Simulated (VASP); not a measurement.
# MgTeC2O6 (Fm-3m) in VASP: single point with PBE

Aim: the single point of MgTeC2O6 with PBE.

All numbers are computed with VASP 6.6.1; they aren't measurements. Logs are shortened: lines on timing, memory, paths and dates and some standing lists are left out, and cuts for length are marked.

## (1) The cell of the first run

It takes space group Fm-3m (No. 225, cubic). The conventional cell has a = 7.032 Å, b = 7.032 Å, c = 7.032 Å, α = 90.00°, β = 90.00°, γ = 90.00°. O (site symmetry 4mm) has 1 Te at 1.68 Å and 1 Mg at 1.83 Å within 2.2 Å. C (site symmetry -43m) has 12 O at 2.49 Å and 4 Te at 3.04 Å and 4 Mg at 3.04 Å within 3.3 Å. Within 2.2 Å of Te (site symmetry m-3m) lie 6 O at 1.68 Å. Mg (site symmetry m-3m) has 6 O at 1.83 Å within 2.4 Å.

## (2) Single point, PBE

INCAR

```
SYSTEM = MgTeC2O6
  PREC = Accurate
  ENCUT = 600
  EDIFF = 1E-6
  ISMEAR = -1
  SIGMA = 0.1
  LREAL = .False.
  LASPH = .True.
  NELM = 120
  ALGO = Normal
  ISIF = 2
  LWAVE = .False.
  LCHARG = .True.
  GGA = PE
  LELF = .True.
  LVHAR = .True.
  NBANDS = 37
  GGA_COMPAT = .False.
```

KPOINTS

```
regular mesh
0
Gamma
  8 8 8
  0 0 0
```

POSCAR

```
MgTeC2O6
1.0
    0.0000000000      3.5160190000      3.5160190000
    3.5160190000      0.0000000000      3.5160190000
    3.5160190000      3.5160190000      0.0000000000
O C Te Mg
6 2 1 1
Direct
    0.7393000000      0.2607000000      0.2607000000
    0.2607000000      0.7393000000      0.2607000000
    0.2607000000      0.7393000000      0.7393000000
    0.7393000000      0.2607000000      0.7393000000
    0.2607000000      0.2607000000      0.7393000000
    0.7393000000      0.7393000000      0.2607000000
    0.2500000000      0.2500000000      0.2500000000
    0.7500000000      0.7500000000      0.7500000000
    0.5000000000      0.5000000000      0.5000000000
    0.0000000000      0.0000000000      0.0000000000
```

Potentials or basis: VASP PAW PBE potentials, release 64 (O, C, Te, Mg).

Started as:

```
$ cat potpaw_PBE.64/O/POTCAR potpaw_PBE.64/C/POTCAR potpaw_PBE.64/Te/POTCAR potpaw_PBE.64/Mg/POTCAR > POTCAR
$ mpirun -np 1 vasp_std > vasp.out
```

OUTCAR:

```text
SYSTEM = MgTeC2O6
   PREC = Accurate
   ENCUT = 600
   EDIFF = 1E-6
   ISMEAR = -1
   LREAL = .False.
   LASPH = .True.
   NELM = 120
   ISIF = 2
   GGA = PE

 ion  position               nearest neighbor table
   1  0.739  0.261  0.261-   9 1.68  10 1.83
   2  0.261  0.739  0.261-   9 1.68  10 1.83
   3  0.261  0.739  0.739-   9 1.68  10 1.83
   4  0.739  0.261  0.739-   9 1.68  10 1.83
   5  0.261  0.261  0.739-   9 1.68  10 1.83
   6  0.739  0.739  0.261-   9 1.68  10 1.83
   7  0.250  0.250  0.250-
   8  0.750  0.750  0.750-
   9  0.500  0.500  0.500-   1 1.68   2 1.68   3 1.68   4 1.68   5 1.68   6 1.68  10 3.52  10 3.52
                            10 3.52  10 3.52  10 3.52  10 3.52
  10  0.000  0.000  0.000-   1 1.83   2 1.83   3 1.83   4 1.83   5 1.83   6 1.83   9 3.52   9 3.52
                             9 3.52   9 3.52   9 3.52   9 3.52

  LATTYP: Found a face centered cubic cell.
 ALAT       =     7.0320380000

  Lattice vectors:

 A1 = (   0.0000000000,   3.5160190000,   3.5160190000)
 A2 = (   3.5160190000,   0.0000000000,   3.5160190000)
 A3 = (   3.5160190000,   3.5160190000,   0.0000000000)

Analysis of symmetry for initial positions (statically):
=====================================================================
 Subroutine PRICEL returns:
 Original cell was already a primitive cell.

 Routine SETGRP: Setting up the symmetry group for a
 face centered cubic supercell.

 Subroutine GETGRP returns: Found 48 space group operations
 (whereof 48 operations were pure point group operations)
 out of a pool of 48 trial point group operations.

The static configuration has the point symmetry O_h .

Analysis of symmetry for dynamics (positions and initial velocities):
=====================================================================
 Subroutine PRICEL returns:
 Original cell was already a primitive cell.

 Routine SETGRP: Setting up the symmetry group for a
 face centered cubic supercell.

 Subroutine GETGRP returns: Found 48 space group operations
 (whereof 48 operations were pure point group operations)
 out of a pool of 48 trial point group operations.

The dynamic configuration has the point symmetry O_h .

 Subroutine INISYM returns: Found 48 space group operations
 (whereof 48 operations are pure point group operations),
 and found     1 'primitive' translations

----------------------------------------------------------------------------------------

                                     Primitive cell

  volume of cell :      86.9328

  direct lattice vectors                    reciprocal lattice vectors
     0.000000000  3.516019000  3.516019000    -0.142206285  0.142206285  0.142206285
     3.516019000  0.000000000  3.516019000     0.142206285 -0.142206285  0.142206285
     3.516019000  3.516019000  0.000000000     0.142206285  0.142206285 -0.142206285

  length of vectors
     4.972401755  4.972401755  4.972401755     0.246308511  0.246308511  0.246308511

  position of ions in fractional coordinates (direct lattice)
     0.739300000  0.260700000  0.260700000
     0.260700000  0.739300000  0.260700000
     0.260700000  0.739300000  0.739300000
     0.739300000  0.260700000  0.739300000
     0.260700000  0.260700000  0.739300000
     0.739300000  0.739300000  0.260700000
     0.250000000  0.250000000  0.250000000
     0.750000000  0.750000000  0.750000000
     0.500000000  0.500000000  0.500000000
     0.000000000  0.000000000  0.000000000

  ion indices of the primitive-cell ions
   primitive index   ion index
                 1           1
                 2           2
                 3           3
                 4           4
                 5           5
                 6           6
                 7           7
                 8           8
                 9           9
                10          10

----------------------------------------------------------------------------------------

 KPOINTS: regular mesh

Automatic generation of k-mesh.
 Grid dimensions read from file:
 generate k-points for:    8    8    8

 Generating k-lattice:

  Cartesian coordinates                     Fractional coordinates (reciprocal lattice)
    -0.017775786  0.017775786  0.017775786     0.125000000  0.000000000  0.000000000
     0.017775786 -0.017775786  0.017775786     0.000000000  0.125000000  0.000000000
     0.017775786  0.017775786 -0.017775786     0.000000000  0.000000000  0.125000000

  Length of vectors
     0.030788564  0.030788564  0.030788564

  Shift w.r.t. Gamma in fractional coordinates (k-lattice)
     0.000000000  0.000000000  0.000000000

 Subroutine IBZKPT returns following result:
 ===========================================

 Found     29 irreducible k-points:

 Following reciprocal coordinates:
            Coordinates               Weight
  0.000000  0.000000  0.000000      1.000000
  0.125000  0.000000  0.000000      8.000000
  0.250000  0.000000  0.000000      8.000000
  0.375000  0.000000  0.000000      8.000000
  0.500000  0.000000  0.000000      4.000000
  0.125000  0.125000  0.000000      6.000000
[... 16 lines left out ...]
  0.500000  0.250000  0.125000     48.000000
 -0.375000  0.250000  0.125000     24.000000
 [... further k-points ...]
   k-points           NKPTS =     29   k-points in BZ     NKDIM =     29   number of bands    NBANDS=     37
   number of dos      NEDOS =    301   number of ions     NIONS =     10
   total plane-waves  NPLWV =  64000
   dimension x,y,z NGX =    40 NGY =   40 NGZ =   40
   dimension x,y,z NGXF=    80 NGYF=   80 NGZF=   80
   ions per type =               6   2   1   1
   NGX,Y,Z   is equivalent  to a cutoff of  13.37, 13.37, 13.37 a.u.
   NGXF,Y,Z  is equivalent  to a cutoff of  26.75, 26.75, 26.75 a.u.
 SYSTEM =  MgTeC2O6
   PREC   = accura    normal or accurate (medium, high low for compatibility)
   ISTART =      0    job   : 0-new  1-cont  2-samecut
   ICHARG =      2    charge: 1-file 2-atom 10-const
   ISPIN  =      1    spin polarized calculation?
   LNONCOLLINEAR =      F non collinear calculations
   LSORBIT =      F    spin-orbit coupling
   LASPH  =      T    aspherical Exc in radial PAW
   ENCUT  =  600.0 eV  44.10 Ry    6.64 a.u.   9.93  9.93  9.93*2*pi/ulx,y,z
   NELM   =    120;   NELMIN=  2; NELMDL= -5     # of ELM steps
   EDIFF  = 0.1E-05   stopping-criterion for ELM
   LREAL  =      F    real-space projection
   EDIFFG = 0.1E-04   stopping-criterion for IOM
   NSW    =      0    number of steps for IOM
   IBRION =     -1    ionic relax: 0-MD 1-quasi-New 2-CG
   NFREE  =      0    steps in history (QN), initial steepest desc. (CG)
   ISIF   =      2    stress and relaxation
   ISYM   =      2    0-nonsym 1-usesym 2-fastsym
   POTIM  = 0.5000    time-step for ionic-motion
   TEBEG  =    0.0;   TEEND  =   0.0 temperature during run
   PSTRESS=    0.0 pullay stress
   NELECT =      52.0000    total number of electrons
   NUPDOWN=      -1.0000    fix difference up-down
   EMIN   =  10.00;   EMAX   =-10.00  energy-range for DOS
   EFERMI =   0.00;   METHOD = LEGACY
   ISMEAR =    -1;   SIGMA  =   0.10  broadening in eV -4-tet -1-fermi 0-gaus
   EFERMI_NEDOS =   21; number of points for ismear=-14 and -15
   IALGO  =     38    algorithm
   IMIX   =      4    mixing-type and parameters
     AMIX     =   0.40;   BMIX     =  1.00
     AMIX_MAG =   1.60;   BMIX_MAG =  1.00
  volume/ion in A,a.u.               =       8.69        58.67
  Fermi-wavevector in a.u.,A,eV,Ry     =   1.379372  2.606635 25.887357  1.902667
  Thomas-Fermi vector in A             =   2.504348
   LORBIT       =      0    0 simple, 1 ext, 2 COOP (PROOUT), +10 PAW based schemes
   GGA     = PE    functional components
   LHFCALC =     F    Hartree Fock is set to
   AEXX    =    0.0000 exact exchange contribution
   IVDW    =     0    specifies the selected vdW correction
   LEPSILON=     F    determine dielectric tensor
   LRPA    =     F    only Hartree local field effects (RPA)
 non-spin polarized calculation
  energy-cutoff  :      600.00
  volume of cell :       86.93
 maximum number of plane-waves:      2936
   NGX = 19   NGY = 19   NGZ = 19

 number of electron      52.0000017 magnetization

 Free energy of the ion-electron system (eV)
  ---------------------------------------------------
  ext. energy  EPLUGINS =         0.00000000
  ---------------------------------------------------
  free energy    TOTEN  =       -38.70493970 eV

  energy without entropy =      -38.58181461  energy(sigma->0) =      -38.64337716

 E-fermi :   5.6634     XC(G=0): -11.7988

 val. band max:        5.6621552455   @ k =   0.5000   0.0000   0.0000
 cond. band min:       5.6653755175   @ k =   0.1250   0.0000   0.0000
 fundamental gap:      0.0032202720
 Fermi energy:         5.6633770391

 k-point     1 :       0.0000    0.0000    0.0000
  band No.  band energies     occupation
      1     -17.2670      2.00000
      2     -13.3658      2.00000
      3     -13.3658      2.00000
      4     -13.3658      2.00000
      5     -10.9383      2.00000
      6     -10.9383      2.00000
[... 29 lines left out ...]
     36      17.4452      0.00000
     37      18.1431      0.00000

 k-point     2 :       0.1250    0.0000    0.0000
  band No.  band energies     occupation
      1     -17.2272      2.00000
      2     -13.4622      2.00000
      3     -13.3551      2.00000
      4     -13.3551      2.00000
      5     -10.9735      2.00000
      6     -10.9735      2.00000
[... 29 lines left out ...]
     36      17.7073      0.00000
     37      18.4068      0.00000

 k-point     3 :       0.2500    0.0000    0.0000
  band No.  band energies     occupation
      1     -17.1247      2.00000
      2     -13.6958      2.00000
      3     -13.3283      2.00000
      4     -13.3283      2.00000
      5     -11.0584      2.00000
      6     -11.0584      2.00000
[... 29 lines left out ...]
     36      18.3655      0.00000
     37      19.0785      0.00000

 k-point     4 :       0.3750    0.0000    0.0000
  band No.  band energies     occupation
      1     -17.0105      2.00000
      2     -13.9336      2.00000
      3     -13.2999      2.00000
      4     -13.2999      2.00000
      5     -11.1434      2.00000
      6     -11.1434      2.00000
[... 29 lines left out ...]
     36      19.0729      0.00000
     37      19.9419      0.00000
[... 683 lines left out ...]
      1     -17.0489      2.00000
      2     -13.6953      2.00000
      3     -13.4505      2.00000
      4     -13.3258      2.00000
      5     -11.2820      2.00000
      6     -10.9864      2.00000
[... 29 lines left out ...]
     36      18.9524      0.00000
     37      19.5106      0.00000

 k-point    23 :       0.5000    0.2500    0.1250
  band No.  band energies     occupation
      1     -16.9569      2.00000
      2     -13.8315      2.00000
      3     -13.4584      2.00000
      4     -13.3311      2.00000
      5     -11.3390      2.00000
      6     -11.0681      2.00000
[... 29 lines left out ...]
     36      19.6100      0.00000
     37      20.2463      0.00000

 k-point    24 :      -0.3750    0.2500    0.1250
  band No.  band energies     occupation
      1     -16.9162      2.00000
      2     -13.8966      2.00000
      3     -13.4357      2.00000
      4     -13.3551      2.00000
      5     -11.3405      2.00000
      6     -11.1204      2.00000
[... 29 lines left out ...]
     36      19.8408      0.00000
     37      20.8912      0.00000

 [... further k-points ...]

------------------------ aborting loop because EDIFF is reached ----------------------------------------

  FORCE on cell =-STRESS in cart. coord.  units (eV):
  Direction    XX          YY          ZZ          XY          YZ          ZX
  --------------------------------------------------------------------------------------
  -------------------------------------------------------------------------------------
  Total       51.0685244     51.0685244     51.0685244      0.0000000      0.0000000      0.0000000
  in kB      941.1963972    941.1963972    941.1963972      0.0000000      0.0000000      0.0000000
  external PRESSURE =     941.1963972 kB  Pullay stress =       0.0000000 kB

 VOLUME and BASIS-vectors are now :
 -----------------------------------------------------------------------------
  energy-cutoff  :      600.00
  volume of cell :       86.93
      direct lattice vectors                 reciprocal lattice vectors
     0.000000000  3.516019000  3.516019000    -0.142206285  0.142206285  0.142206285
     3.516019000  0.000000000  3.516019000     0.142206285 -0.142206285  0.142206285
     3.516019000  3.516019000  0.000000000     0.142206285  0.142206285 -0.142206285

 POSITION                                       TOTAL-FORCE (eV/Angst)
 -----------------------------------------------------------------------------------
      1.83325      3.51602      3.51602        -9.881327      0.000000      0.000000
      3.51602      1.83325      3.51602        -0.000000     -9.881327      0.000000
      5.19879      3.51602      3.51602         9.881327      0.000000      0.000000
      3.51602      5.19879      3.51602        -0.000000      9.881327      0.000000
      3.51602      3.51602      1.83325        -0.000000      0.000000     -9.881327
      3.51602      3.51602      5.19879        -0.000000      0.000000      9.881327
      1.75801      1.75801      1.75801        -0.000000      0.000000      0.000000
      5.27403      5.27403      5.27403        -0.000000      0.000000     -0.000000
      3.51602      3.51602      3.51602        -0.000000      0.000000     -0.000000
      0.00000      0.00000      0.00000        -0.000000      0.000000      0.000000
 -----------------------------------------------------------------------------------
    total drift:                                0.000000      0.000000      0.000000

  FREE ENERGIE OF THE ION-ELECTRON SYSTEM (eV)
  ---------------------------------------------------
  free  energy   TOTEN  =       -38.7049397041 eV

  energy  without entropy=      -38.5818146132  energy(sigma->0) =      -38.64337716
```

Run time: 2 min. Hardware: 1 thread of Intel Xeon (Emerald Rapids), shared host; peak memory 0.31 GiB.

What came out:

| Quantity | Value |
| --- | --- |
| Free energy | -38.7049 eV |
| Pressure | 94.1 GPa |
| Largest force | 9.881 eV/Å |
| Band gap on the k mesh | zero (bands 26 and 27 overlap by 0.29 eV) |

Forces on the atoms (eV/Å):
```
O   -9.881  0.000  0.000
O    0.000 -9.881  0.000
O    9.881  0.000  0.000
O    0.000  9.881  0.000
O    0.000  0.000 -9.881
O    0.000  0.000  9.881
C    0.000  0.000  0.000
C    0.000  0.000  0.000
Te   0.000  0.000  0.000
Mg   0.000  0.000  0.000
```

Caveat: the cell stands under pressure; spin-orbit coupling is left out, which moves the levels of the heavy elements; forces of over 1 eV/Å act on the atoms, so gaps and moduli don't describe the material at rest.
